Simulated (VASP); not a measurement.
Here is a VASP 6.6.1 calculation.

The input INCAR:

```
PREC = Accurate
ENCUT = 520
EDIFF = 1E-7
ISMEAR = 0
SIGMA = 0.1
LREAL = F
LASPH = T
NELM = 60
ALGO = Normal
ISIF = 2
LWAVE = F
LCHARG = F
LDIPOL = T
IDIPOL = 3
DIPOL = 0.5 0.5 0.278
GGA = PE
NBANDS = 56
```

Contents of KPOINTS:

```
Automatic mesh
0
Gamma
  4 4 1
```

The input POSCAR:

```
Ca8CO
1.0
    7.8132359319      0.0000000000      0.0000000000
    0.0000000000      7.8132359319      0.0000000000
    0.0000000000      0.0000000000     20.6093934330
Ca C O
8 1 1
Direct
    0.2500000000      0.2500000000      0.1940862555
    0.2500000000      0.7500000000      0.1940862555
    0.7500000000      0.2500000000      0.1940862555
    0.7500000000      0.7500000000      0.1940862555
    0.0000000000      0.0000000000      0.3206981057
    0.0000000000      0.5000000000      0.3206981057
    0.5000000000      0.0000000000      0.3206981057
    0.5000000000      0.5000000000      0.3206981057
    0.1293713631      0.7500000000      0.3595153568
    0.3706286369      0.7500000000      0.3595153568
```

Potentials or basis: VASP PAW PBE potentials, release 64 (Ca_sv, C, O).

Command:

```console
$ cat potpaw_PBE.64/Ca_sv/POTCAR potpaw_PBE.64/C/POTCAR potpaw_PBE.64/O/POTCAR > POTCAR
$ mpirun -np 1 vasp_std > vasp.out
```

**Question.** Predict the largest force.

**Answer.** 3.135 eV/Å.

**Question.** Estimate the band gap on the k mesh.

**Answer.** Zero (bands 45 and 46 overlap by 0.11 eV).

Forces in eV/Å, atoms in the order of the input:
```
Ca   0.023  0.000 -0.268
Ca  -0.120  0.000  0.481
Ca  -0.030  0.000 -0.140
Ca   0.120  0.000 -0.241
Ca  -0.059 -0.033  0.274
Ca  -0.059  0.033  0.274
Ca  -0.816 -1.115  0.706
Ca  -0.816  1.115  0.706
C    3.015  0.000 -0.862
O   -1.258  0.000 -0.929
```

The PBE single point behind this (10 atoms in its input) took 57 min (wall time) on one MPI rank of AMD EPYC 7R43 (Zen 3). The host was shared, so the time is rough.
